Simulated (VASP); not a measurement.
## AlH8: relaxation of cell and atoms with PBE

AlH8:

```
Al H
1.0
    -3.52416    3.52416    1.72046
     3.52416   -3.52416    1.72046
     3.52416    3.52416   -1.72046
Al H
1 8
Direct
  0.00000 0.00000 0.00000
  0.39734 0.39734 0.79467
  0.60266 0.60266 0.20533
  0.60266 0.39734 0.00000
  0.00000 0.55200 0.55200
  0.44800 0.00000 0.44800
  0.55200 0.00000 0.55200
  0.00000 0.44800 0.44800
  0.39734 0.60266 0.00000
```

The cell was generated, and may not be a known phase.

```
Program                : VASP 6.6.1
Task                   : relaxation of cell and atoms
Functional             : PBE
Potentials or basis    : VASP PAW PBE potentials, release 64 (Al, H)
Cutoff                 : 600 eV
k mesh                 : 12 × 12 × 12
Occupations            : gaussian, width 0.1 eV
Spin                   : no spin polarisation
Dipole correction      : no
Further INCAR settings : ALGO = Normal; EDIFF = 1e-06; IBRION = 2; EDIFFG = -0.01; NSW = 100; ISIF = 3
```

The relaxed volume is 9.92 Å³/atom. The relaxed cell is a = 5.370 Å, b = 5.370 Å, c = 5.370 Å, α = 95.93°, β = 95.93°, γ = 142.49°, the space group after relaxing (to 0.1 Å) is I4/mmm (No. 139) and the energy gained by relaxing is 0.3 meV/atom. The ionic steps are 20, the pressure after relaxing is 0.0 GPa and the largest force after relaxing is 0.010 eV/Å. The band gap on the k mesh is zero (an odd number of electrons rules out a gap without spin polarisation).

Forces on the atoms (eV/Å):
```
Al   0.000  0.000  0.000
H    0.007  0.007  0.000
H   -0.007 -0.007  0.000
H    0.007 -0.007  0.000
H   -0.005  0.000  0.000
H    0.000  0.005  0.000
H    0.000 -0.005  0.000
H    0.005  0.000  0.000
H   -0.007  0.007  0.000
```

Step by step:
```
step  energy change (eV)  largest force (eV/Å)  pressure (GPa)  volume (Å³)
   1              0.0000                0.0100            0.25        85.47
   2             -0.0004                0.0093            0.15        85.65
   3             -0.0006                0.0113            0.06        85.85
   4             -0.0006                0.0475            0.00        85.92
   5             -0.0006                0.0176            0.03        85.88
   6             -0.0007                0.0171            0.03        85.93
   7             -0.0008                0.0176            0.04        86.06
   8             -0.0009                0.0185            0.06        86.33
   9             -0.0011                0.0226            0.08        86.88
  10             -0.0012                0.0214            0.10        86.98
  11             -0.0013                0.0621            0.14        87.28
  12             -0.0014                0.0617            0.14        87.32
  13             -0.0014                0.0611            0.13        87.45
  14             -0.0016                0.0599            0.12        87.69
  15             -0.0019                0.0577            0.10        88.19
  16             -0.0020                0.0548            0.05        89.19
  17             -0.0022                0.0209           -0.01        89.24
  18             -0.0022                0.0210            0.00        89.24
  19             -0.0022                0.0182            0.00        89.25
  20             -0.0023                0.0097            0.01        89.27
```

Final structure:
```yaml
crystal:
  lattice:
    - [-3.59525, 3.59525, 1.72651]
    - [3.59525, -3.59525, 1.72651]
    - [3.59525, 3.59525, -1.72651]
  atoms:
    - { symbol: Al, position: [0.00000, 0.00000, 0.00000] }
    - { symbol: H, position: [0.39936, 0.39936, 0.79871] }
    - { symbol: H, position: [0.60064, 0.60064, 0.20129] }
    - { symbol: H, position: [0.60064, 0.39936, 0.00000] }
    - { symbol: H, position: [0.00000, 0.55094, 0.55094] }
    - { symbol: H, position: [0.44906, 0.00000, 0.44906] }
    - { symbol: H, position: [0.55094, 0.00000, 0.55094] }
    - { symbol: H, position: [0.00000, 0.44906, 0.44906] }
    - { symbol: H, position: [0.39936, 0.60064, 0.00000] }
```

Levels at points of the mesh, in eV from the Fermi level:
```csv
k point,band 3,band 4,band 5,band 6,band 7,band 8
"(0.00, 0.00, 0.00)",-2.14,-2.14,-0.43,2.60,3.90,5.29
"(0.50, 0.00, 0.00)",-4.82,-2.09,-1.16,-1.00,2.71,3.36
"(0.50, 0.50, 0.00)",-2.48,-2.06,-0.44,2.53,4.33,4.77
"(0.50, 0.50, 0.50)",-2.84,-2.84,-0.48,4.20,4.90,5.07
```

It took 17 min on 1 thread of Intel(R) Xeon(R) Platinum 8559C (Emerald Rapids), with other jobs on the host, peak memory 0.37 GiB.

Caveat: an odd number of electrons without spin polarisation forces a metal; a magnetic or distorted state may lie lower.
